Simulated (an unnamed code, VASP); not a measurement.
One calculation of Pt, two programs

Contents of INCAR:

```
SYSTEM = Pt
  PREC = Accurate
  ENCUT = 520
  EDIFF = 1E-6
  ISMEAR = -1
  SIGMA = 0.2
  LREAL = .FALSE.
  LASPH = .TRUE.
  NELM = 80
  ALGO = Normal
  ISIF = 2
  LWAVE = .FALSE.
  LCHARG = .FALSE.
  GGA = CA
  NBANDS = 11
```

The input KPOINTS:

```
Automatic mesh
0
G
  14 14 14
  0 0 0
```

Contents of POSCAR:

```
Pt
1.0
    0.0000000000      1.9474302061      1.9474302061
    1.9474302061      0.0000000000      1.9474302061
    1.9474302061      1.9474302061      0.0000000000
Pt
1
Direct
    0.0000000000      0.0000000000      0.0000000000
```

Input for the unnamed code:

```yaml
crystal:
  lattice:
    - [0.0, 1.9474302061, 1.9474302061]
    - [1.9474302061, 0.0, 1.9474302061]
    - [1.9474302061, 1.9474302061, 0.0]
  atoms:
    - { symbol: Pt, position: [0.0, 0.0, 0.0] }
hamiltonian:
  xc: lda
  pseudopotentials:
    kind: paw
    paw:
      Pt: "pseudopotentials/Pt.paw"
basis:
  ecutwfc: 420
  fft_grid_basis: typed
kpoints:
  mp_grid: { grid: [14, 14, 14], shift: [0, 0, 0] }
magnetization:
  spin_polarized: false
scf:
  occupations: { method: fermi_dirac, width: 0.2 }
  lower_state_search: "off"
output:
  stress: true
```

Alike in both runs: task single point; functional LDA; k mesh 14 × 14 × 14; occupations fermi-dirac, width 0.2 eV; no spin polarisation.

|  | VASP | unnamed code |
| --- | --- | --- |
| version | VASP 6.6.1 | unnamed code |
| potentials or method | VASP PAW LDA potentials, release 64 (Pt), cutoff 520 eV | plane waves (420 eV) with PAW, scalar-relativistic |
| valence electrons in the cell | 10 | 18 |

|  | VASP | unnamed code | unnamed code less VASP |
| --- | --- | --- | --- |
| pressure (GPa) | 1.7 | 0.9 | -0.76 |

LDA's correlation is that of Perdew and Zunger in VASP and of Perdew and Wang (1992) in the unnamed code. VASP's potentials hold 10 valence electrons a cell and the unnamed code's 18, so a difference there can come from the potentials and not from the codes.

Neither program's run includes spin-orbit coupling.

How long it took:

- unnamed code: 0.63 s of wall time on 2 threads of an Arm Neoverse V2, started by `dft run input.yaml --threads 2 --pin off --max-ram 5120MiB --backend cpu --events-out ev --progress --plain --runs-dir out`.

Each run was timed once on a shared host, so it is rough. A run may also have computed things that aren't shown. The unnamed code was a development build.
